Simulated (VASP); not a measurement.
# Li (P6_3/mmc) in VASP: notebook, part 2 of 2

VASP 6.6.1.

## Step 3: Relaxation of cell and atoms, PBEsol

This run uses another cell than the first one, of 21.34 Å³/atom.

File INCAR:

```
SYSTEM = Li
  ALGO = Normal
  EDIFF = 1E-7
  EDIFFG = -0.002
  ENCUT = 750
  GGA = PS
  GGA_COMPAT = .False.
  IBRION = 2
  ISIF = 3
  ISMEAR = -1
  LASPH = .True.
  LCHARG = .False.
  LREAL = .False.
  LWAVE = .False.
  NELM = 120
  NELMIN = 4
  NSW = 100
  PREC = Accurate
  SIGMA = 0.1
```

File KPOINTS:

```
k-points
0
Gamma
  14 14 8
  0 0 0
```

File POSCAR:

```
Li
1.0
    3.1110000000      0.0000000000      0.0000000000
   -1.5555000000      2.6942050312      0.0000000000
    0.0000000000      0.0000000000      5.0930000000
Li
2
Direct
    0.3333333333      0.6666666667      0.2500000000
    0.6666666667      0.3333333333      0.7500000000
```

Potentials or basis: VASP PAW PBE potentials, release 64 (Li_sv).

Run with:

```console
cat potpaw_PBE.64/Li_sv/POTCAR > POTCAR
mpirun -np 1 vasp_std > vasp.out
```

OUTCAR:

```text
SYSTEM = Li
   EDIFF = 1E-7
   EDIFFG = -0.002
   ENCUT = 750
   GGA = PS
   IBRION = 2
   ISIF = 3
   ISMEAR = -1
   LASPH = .True.
   LREAL = .False.
   NELM = 120
   NELMIN = 4
   NSW = 100
   PREC = Accurate

 ion  position               nearest neighbor table
   1  0.333  0.667  0.250-
   2  0.667  0.333  0.750-

  LATTYP: Found a hexagonal cell.
 ALAT       =     3.1110000000
 C/A-ratio  =     1.6370941819

  Lattice vectors:

 A1 = (   3.1110000000,   0.0000000000,   0.0000000000)
 A2 = (  -1.5555000000,   2.6942050312,   0.0000000000)
 A3 = (   0.0000000000,   0.0000000000,   5.0930000000)

Analysis of symmetry for initial positions (statically):
=====================================================================
 Subroutine PRICEL returns:
 Original cell was already a primitive cell.

 Routine SETGRP: Setting up the symmetry group for a
 hexagonal supercell.

 Subroutine GETGRP returns: Found 24 space group operations
 (whereof 12 operations were pure point group operations)
 out of a pool of 24 trial point group operations.

The static configuration has the point symmetry D_3d.
 The point group associated with its full space group is D_6h.

Analysis of symmetry for dynamics (positions and initial velocities):
=====================================================================
 Subroutine PRICEL returns:
 Original cell was already a primitive cell.

 Routine SETGRP: Setting up the symmetry group for a
 hexagonal supercell.

 Subroutine GETGRP returns: Found 24 space group operations
 (whereof 12 operations were pure point group operations)
 out of a pool of 24 trial point group operations.

The dynamic configuration has the point symmetry D_3d.
 The point group associated with its full space group is D_6h.

 Subroutine INISYM returns: Found 24 space group operations
 (whereof 12 operations are pure point group operations),
 and found     1 'primitive' translations

----------------------------------------------------------------------------------------

                                     Primitive cell

  volume of cell :      42.6879

  direct lattice vectors                    reciprocal lattice vectors
     3.111000000  0.000000000  0.000000000     0.321440051  0.185583500  0.000000000
    -1.555500000  2.694205031  0.000000000     0.000000000  0.371167000  0.000000000
     0.000000000  0.000000000  5.093000000     0.000000000  0.000000000  0.196347929

  length of vectors
     3.111000000  3.111000000  5.093000000     0.371167000  0.371167000  0.196347929

  position of ions in fractional coordinates (direct lattice)
     0.333333333  0.666666667  0.250000000
     0.666666667  0.333333333  0.750000000

  ion indices of the primitive-cell ions
   primitive index   ion index
                 1           1
                 2           2

----------------------------------------------------------------------------------------

 KPOINTS: k-points

[... 47 lines left out ...]
  0.357143  0.285714  0.000000      6.000000
 [... further k-points ...]
   k-points           NKPTS =    120   k-points in BZ     NKDIM =    120   number of bands    NBANDS=      7
   number of dos      NEDOS =    301   number of ions     NIONS =      2
   total plane-waves  NPLWV =  37632
   dimension x,y,z NGX =    28 NGY =   28 NGZ =   48
   dimension x,y,z NGXF=    56 NGYF=   56 NGZF=   96
   ions per type =               2
   NGX,Y,Z   is equivalent  to a cutoff of  14.96, 14.96, 15.67 a.u.
   NGXF,Y,Z  is equivalent  to a cutoff of  29.93, 29.93, 31.34 a.u.
 SYSTEM =  Li
   PREC   = accura    normal or accurate (medium, high low for compatibility)
   ISTART =      0    job   : 0-new  1-cont  2-samecut
   ICHARG =      2    charge: 1-file 2-atom 10-const
   ISPIN  =      1    spin polarized calculation?
   LNONCOLLINEAR =      F non collinear calculations
   LSORBIT =      F    spin-orbit coupling
   LASPH  =      T    aspherical Exc in radial PAW
   ENCUT  =  750.0 eV  55.12 Ry    7.42 a.u.   6.95  6.95 11.37*2*pi/ulx,y,z
   NELM   =    120;   NELMIN=  4; NELMDL= -5     # of ELM steps
   EDIFF  = 0.1E-06   stopping-criterion for ELM
   LREAL  =      F    real-space projection
   EDIFFG = -.2E-02   stopping-criterion for IOM
   NSW    =    100    number of steps for IOM
   IBRION =      2    ionic relax: 0-MD 1-quasi-New 2-CG
   NFREE  =      1    steps in history (QN), initial steepest desc. (CG)
   ISIF   =      3    stress and relaxation
   ISYM   =      2    0-nonsym 1-usesym 2-fastsym
   POTIM  = 0.5000    time-step for ionic-motion
   TEBEG  =    0.0;   TEEND  =   0.0 temperature during run
   PSTRESS=    0.0 pullay stress
   NELECT =       6.0000    total number of electrons
   NUPDOWN=      -1.0000    fix difference up-down
   EMIN   =  10.00;   EMAX   =-10.00  energy-range for DOS
   EFERMI =   0.00;   METHOD = LEGACY
   ISMEAR =    -1;   SIGMA  =   0.10  broadening in eV -4-tet -1-fermi 0-gaus
   EFERMI_NEDOS =   21; number of points for ismear=-14 and -15
   IALGO  =     38    algorithm
   IMIX   =      4    mixing-type and parameters
     AMIX     =   0.40;   BMIX     =  1.00
     AMIX_MAG =   1.60;   BMIX_MAG =  1.00
  volume/ion in A,a.u.               =      21.34       144.04
  Fermi-wavevector in a.u.,A,eV,Ry     =   0.851185  1.608506  9.857630  0.724515
  Thomas-Fermi vector in A             =   1.967278
   LORBIT       =      0    0 simple, 1 ext, 2 COOP (PROOUT), +10 PAW based schemes
   GGA     = PS    functional components
   LHFCALC =     F    Hartree Fock is set to
   AEXX    =    0.0000 exact exchange contribution
   IVDW    =     0    specifies the selected vdW correction
   LEPSILON=     F    determine dielectric tensor
   LRPA    =     F    only Hartree local field effects (RPA)
 conjugate gradient relaxation of ions
 non-spin polarized calculation
  energy-cutoff  :      750.00
  volume of cell :       42.69
 maximum number of plane-waves:      2012
 NGX is ok and might be reduce to    28

--------------------------------------- Ionic step        1  -------------------------------------------

 number of electron       6.0000007 magnetization

 Free energy of the ion-electron system (eV)
  ---------------------------------------------------
  ext. energy  EPLUGINS =         0.00000000
  ---------------------------------------------------
  free energy    TOTEN  =        -3.94878538 eV

  energy without entropy =       -3.91762869  energy(sigma->0) =       -3.93320704

------------------------ aborting loop because EDIFF is reached ----------------------------------------

  FORCE on cell =-STRESS in cart. coord.  units (eV):
  Direction    XX          YY          ZZ          XY          YZ          ZX
  --------------------------------------------------------------------------------------
  -------------------------------------------------------------------------------------
  Total       -0.2045620     -0.2045620     -0.2135357     -0.0000000      0.0000000      0.0000000
  in kB       -7.6777022     -7.6777022     -8.0145076     -0.0000000      0.0000000      0.0000000
  external PRESSURE =      -7.7899707 kB  Pullay stress =       0.0000000 kB
[... 59 lines left out ...]
--------------------------------------- Ionic step        3  -------------------------------------------

 number of electron       5.9999997 magnetization

 Free energy of the ion-electron system (eV)
  ---------------------------------------------------
  ext. energy  EPLUGINS =         0.00000000
  ---------------------------------------------------
  free energy    TOTEN  =        -3.95507853 eV

  energy without entropy =       -3.92449922  energy(sigma->0) =       -3.93978887

 E-fermi :   0.6317     XC(G=0):  -7.0399

 val. band max:        0.6241910030   @ k =   0.5000   0.0000   0.1250
 cond. band min:       0.6410151673   @ k =   0.1429   0.0000   0.1250
 fundamental gap:      0.0168241643
 Fermi energy:         0.6316810775

 k-point     1 :       0.0000    0.0000    0.0000
  band No.  band energies     occupation
      1     -45.2364      2.00000
      2     -45.2167      2.00000
      3      -2.9280      2.00000
      4       0.6214      1.05115
      5       3.5866      0.00000
      6      13.2190      0.00000
      7      13.2190      0.00000
[... 221 lines left out ...]
 k-point    24 :       0.3571    0.2857    0.0000
  band No.  band energies     occupation
      1     -45.2127      2.00000
      2     -45.2111      2.00000
      3       1.7282      0.00003
      4       2.6113      0.00000
      5       3.4769      0.00000
      6       6.6372      0.00000
      7       6.9433      0.00000

 [... further k-points ...]

------------------------ aborting loop because EDIFF is reached ----------------------------------------

  FORCE on cell =-STRESS in cart. coord.  units (eV):
  Direction    XX          YY          ZZ          XY          YZ          ZX
  --------------------------------------------------------------------------------------
  -------------------------------------------------------------------------------------
  Total        0.0034286      0.0034286      0.0005480      0.0000000     -0.0000000      0.0000000
  in kB        0.1367356      0.1367356      0.0218549      0.0000000     -0.0000000      0.0000000
  external PRESSURE =       0.0984421 kB  Pullay stress =       0.0000000 kB
[... 17 lines left out ...]
  FREE ENERGIE OF THE ION-ELECTRON SYSTEM (eV)
  ---------------------------------------------------
  free  energy   TOTEN  =        -3.9550785261 eV

  energy  without entropy=       -3.9244992203  energy(sigma->0) =       -3.93978887

 reached required accuracy - stopping structural energy minimisation
```

OSZICAR:

```text
N       E                     dE             d eps       ncg     rms          rms(c)
DAV:   1     0.710036291511E+01    0.71004E+01   -0.39608E+03  1680   0.101E+03
DAV:   2    -0.167741398498E+01   -0.87778E+01   -0.85378E+01  2212   0.712E+01
DAV:   3    -0.384183995883E+01   -0.21644E+01   -0.21542E+01  2793   0.416E+01
[... 27 lines left out ...]
DAV:   5    -0.395507363543E+01   -0.21446E-04   -0.18688E-04  2562   0.124E-01    0.378E-03
DAV:   6    -0.395507931874E+01   -0.56833E-05   -0.58642E-06  2009   0.357E-02    0.164E-03
DAV:   7    -0.395507920152E+01    0.11722E-06   -0.13917E-07  2303   0.420E-03    0.132E-03
DAV:   8    -0.395507854713E+01    0.65438E-06   -0.32239E-08   959   0.197E-03    0.103E-04
DAV:   9    -0.395507852611E+01    0.21022E-07   -0.21978E-08   945   0.162E-03
   3 F= -.39550785E+01 E0= -.39397889E+01  d E =-.629314E-02
```

CONTCAR:

```text
Li
   1.00000000000000
     3.0495974780077137    0.0000000000000000    0.0000000000000000
    -1.5247987390038569    2.6410288872966716    0.0000000000000000
     0.0000000000000000    0.0000000000000000    4.9880686024785685
  Li
     2
Direct
     0.3333333332999970    0.6666666667000030    0.2500000000000000
     0.6666666667000030    0.3333333332999970    0.7500000000000000

  0.00000000E+00  0.00000000E+00  0.00000000E+00
  0.00000000E+00  0.00000000E+00  0.00000000E+00
```

Run time: 2.5 min. Hardware: 1 thread of Intel Xeon 8259CL, shared host; peak memory 0.21 GiB.

Results:

```
Free energy                           : -3.9551 eV
Relaxed volume                        : 20.09 Å³/atom
Relaxed cell                          : a = 3.050 Å, b = 3.050 Å, c = 4.988 Å, α = 90.00°, β = 90.00°, γ = 120.00°
Space group after relaxing (to 0.1 Å) : P6_3/mmc (No. 194)
Energy gained by relaxing             : 3.1 meV/atom
Ionic steps                           : 3
Pressure after relaxing               : 0.0 GPa
Band gap on the k mesh                : zero (bands 3 and 4 overlap by 4.38 eV)
```

The path:
```csv
step,energy change (eV),largest force (eV/Å),pressure (GPa),volume (Å³)
1,0.0000,0.0000,-0.78,42.69
2,-0.0027,0.0000,-0.60,42.05
3,-0.0063,0.0000,0.01,40.17
```

Final structure:
```
Li
1.0
     3.04960    0.00000    0.00000
    -1.52480    2.64103    0.00000
     0.00000    0.00000    4.98807
Li
2
Direct
  0.33333 0.66667 0.25000
  0.66667 0.33333 0.75000
```

Caveat: the PAW data sets were made with another functional, which shifts forces and pressure a little.
